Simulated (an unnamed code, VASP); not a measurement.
One calculation of WSe2, two programs

```
CELL_PARAMETERS angstrom
3.24724 0.00000 0.00000
-1.62362 2.81219 0.00000
0.00000 0.00000 30.52000
ATOMIC_POSITIONS crystal
Se 0.66667 0.33333 0.22985
Se 0.66667 0.33333 0.33895
W 0.33333 0.66667 0.28440
```

Alike in both runs: functional LDA; k mesh 12 × 12 × 1; occupations gaussian, width 0.03 eV; no spin polarisation.

The unnamed code relaxed the structure, and its values are those at the end. VASP's run is a single point on that final structure, the one shown.

```csv
,VASP,unnamed code
version,VASP 6.6.1,unnamed code
potentials or method,"VASP PAW LDA potentials, release 64 (Se, W_sv), cutoff 400 eV","scalar-relativistic, plane waves, PAW"
valence electrons in the cell,26,46
```

```tsv
	VASP	unnamed code	unnamed code less VASP
gap on the k mesh at the Fermi level (eV)	1.70	1.69	-0.006
least direct gap on the mesh (eV)	1.75	1.75	-0.003
rms of the force components (eV/Å)	0.049	0.000	-0.0493
```

LDA's correlation is that of Perdew and Zunger in VASP and of Perdew and Wang (1992) in the unnamed code. VASP's potentials hold 26 valence electrons a cell and the unnamed code's 46, so a difference there can come from the potentials and not from the codes. The unnamed code's warnings: slab cell height set, structure snapped to symmetry, xc potential rough in thin density.

Neither program's run includes spin-orbit coupling.

Cost of the runs:

- unnamed code: 38 s of wall time on 2 threads of an AMD EPYC 7R13 (Zen 3), started by `dft run input.yaml --threads 2 --pin off --max-ram 22528MiB --backend cpu --events-out ev --progress --plain --runs-dir out`.

Each run was timed once on a host shared with other jobs, which can slow it. The unnamed code's time covers its whole relaxation, of 6 steps. The unnamed code was a development build. These times show the scale of the cost.
